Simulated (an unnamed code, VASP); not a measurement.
**BaTiO3 in VASP and in the unnamed code**

```
Ba Ti O
1.0
     2.89594    1.67197    2.37730
    -2.89594    1.67197    2.37730
     0.00000   -3.34394    2.37730
Ba Ti O
1 1 3
Direct
  0.99309 0.99309 0.99309
  0.47673 0.47673 0.47673
  0.51118 0.51118 0.02703
  0.02703 0.51118 0.51118
  0.51118 0.02703 0.51118
```

Alike in both runs: functional r2SCAN; k mesh 8 × 8 × 8; occupations fermi-dirac, width 0.02 eV; no spin polarisation.

The unnamed code relaxed the structure, and its values are those at the end. VASP's run is a single point on that final structure, the one shown.

|  | VASP | unnamed code |
| --- | --- | --- |
| version | VASP 6.6.1 | unnamed code |
| potentials or method | VASP PAW PBE potentials, release 64 (Ba_sv, Ti_sv, O) | PAW plane waves |
| plane-wave cutoff (eV) | 520 | 500 |
| valence electrons in the cell | 40 | 40 |

|  | VASP | unnamed code | unnamed code less VASP |
| --- | --- | --- | --- |
| gap on the k mesh at the Fermi level (eV) | 3.14 | 3.17 | +0.030 |
| pressure (GPa) | -4.0 | -5.6 | -1.56 |
| rms of the force components (eV/Å) | 0.074 | 0.003 | -0.0710 |

VASP's potentials were made for PBE, not for r2SCAN. The unnamed code's warnings: stress scf threshold loose.

Spin-orbit coupling is off throughout.

Cost of the runs:

|  | VASP | unnamed code |
| --- | --- | --- |
| wall time | not given | 68 s |
| run on | 1 core | 2 threads |
| processor | AMD EPYC 9R45 (Zen 5) | Intel Xeon Platinum 8488C (Sapphire Rapids) |
| launch command | `mpirun -np 1 vasp_std > vasp.out` | `dft run input.yaml --threads 2 --pin off --max-ram 5632MiB --backend cpu --events-out ev --progress --plain --runs-dir out` |

Each run was timed once on a shared host, so it is rough. The unnamed code's time covers its whole relaxation, of 6 steps. The unnamed code was a development build.
